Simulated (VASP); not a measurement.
# BP: relaxation of the atoms with PBEsol

The system is BP.

```xyz
2
Lattice="0.0000 2.0114 2.2600 2.2600 0.0000 2.2600 2.2600 2.0114 0.0000" Properties=species:S:1:pos:R:3 pbc="T T T"
B     0.0000    0.0000    0.0000
P     3.3900    3.0171    3.3900
```

This cell differs from its parent crystal: engineering shear strain xz +0.0000, normal strain along z -0.1100.

```yaml
Program: VASP 6.6.1
Task: relaxation of the atoms
Functional: PBEsol
Potentials_or_basis: VASP PAW PBE potentials, release 64 (B, P)
Cutoff: 450 eV
k_mesh: 10 × 10 × 10
Occupations: gaussian, width 0.05 eV
Spin: no spin polarisation
Dipole_correction: no
Further_INCAR_settings: ALGO = Normal; EDIFF = 1e-07; IBRION = 2; EDIFFG = -0.01; NSW = 50
```

The pressure after relaxing is 24.0 GPa. The band gap on the k mesh is zero (bands 4 and 5 overlap by 0.82 eV).

Stress tensor (GPa, compression positive):
```
15.15  0.00  0.00
 0.00 41.64  0.00
 0.00  0.00 15.15
```

Final structure:
```
B P
1.0
     0.00000    2.01138    2.25998
     2.25998    0.00000    2.25998
     2.25998    2.01138    0.00000
B P
1 1
Direct
  0.00000 0.00000 0.00000
  0.75000 0.75000 0.75000
```

Levels at points of the mesh, in eV from the Fermi level:
```csv
k point,band 1,band 2,band 3,band 4,band 5,band 6,band 7,band 8
"(0.00, 0.00, 0.00)",-16.90,-0.54,-0.54,0.51,3.04,3.69,3.69,9.04
"(0.50, 0.00, 0.00)",-12.99,-10.24,-2.87,-1.38,3.26,3.84,6.38,10.44
"(0.50, 0.50, 0.00)",-11.75,-9.87,-4.40,-4.16,1.32,1.88,11.41,13.87
"(0.50, 0.00, 0.50)",-10.41,-8.62,-5.67,-5.67,-0.12,0.04,12.93,12.93
```

It took 21 s on 1 thread of Intel Xeon 8259CL, on a shared host, peak memory 0.14 GiB.

Caveat: the cell differs from its parent crystal (engineering shear strain xz +0.0000, normal strain along z -0.1100); the PAW data sets were made with another functional, which shifts forces and pressure a little.
